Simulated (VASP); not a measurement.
The system is Sc2SnSe5.

```xyz
8
Lattice="0.0000 4.6915 4.6915 4.6915 0.0000 4.6915 4.6915 4.6915 0.0000" Properties=species:S:1:pos:R:3 pbc="T T T"
Sc    0.0000    0.0000    0.0000
Sc    2.3458    2.3458    2.3458
Sn    4.6915    4.6915    4.6915
Se    1.1434    1.1434    1.1434
Se    3.5481    3.5481    1.1434
Se    3.5481    1.1434    3.5481
Se    1.1434    3.5481    3.5481
Se    7.0373    7.0373    7.0373
```

The cell was generated, and may not be a known phase.

```yaml
Program: VASP 6.6.1
Task: relaxation of cell and atoms
Functional: PBE
Potentials_or_basis: VASP PAW PBE potentials, release 64 (Sc_sv, Sn_d, Se)
Cutoff: 600 eV
k_mesh: 2 × 2 × 2
Occupations: gaussian, width 0.15 eV
Spin: no spin polarisation
```

At the start: pressure 45.6 GPa; volume 25.82 Å³/atom.

Where does the relaxation end?

Over 8 steps the energy falls by 1879.3 meV/atom and the volume is 46.77 Å³/atom (+81.2 %); space group F-43m (No. 216, to 0.1 Å) before and after.

Step by step:
```csv
step,energy change (eV),largest force (eV/Å),pressure (GPa),volume (Å³)
1,0.0000,4.3318,45.59,206.53
2,-12.1023,1.6274,-3.25,513.10
3,-14.4751,2.4897,1.61,357.10
4,-14.4692,2.4677,0.43,374.24
5,-14.4849,2.4810,0.82,367.90
6,-14.9929,0.0860,-0.87,386.96
7,-14.9952,0.2249,-0.79,385.65
8,-15.0342,0.0127,-0.12,374.18
```

Final structure:
```yaml
crystal:
  lattice:
    - [0.00000, 5.71942, 5.71942]
    - [5.71942, 0.00000, 5.71942]
    - [5.71942, 5.71942, 0.00000]
  atoms:
    - { symbol: Sc, position: [0.00000, 0.00000, 0.00000] }
    - { symbol: Sc, position: [0.25000, 0.25000, 0.25000] }
    - { symbol: Sn, position: [0.50000, 0.50000, 0.50000] }
    - { symbol: Se, position: [0.12529, 0.12529, 0.12529] }
    - { symbol: Se, position: [0.12529, 0.12529, 0.62413] }
    - { symbol: Se, position: [0.12529, 0.62413, 0.12529] }
    - { symbol: Se, position: [0.62413, 0.12529, 0.12529] }
    - { symbol: Se, position: [0.75000, 0.75000, 0.75000] }
```

Caveat: the k points lie up to 0.48 Å⁻¹ apart in the final cell; the volume moved by over 15 % at a fixed basis, so the end points are rough.

The PBE cell relaxation behind this (8 atoms in its input) took 10 min of wall time on one MPI rank of Intel Xeon Platinum 8375C (Ice Lake). The command was `mpirun -np 1 vasp_std > vasp.out`. The host was shared with other jobs.
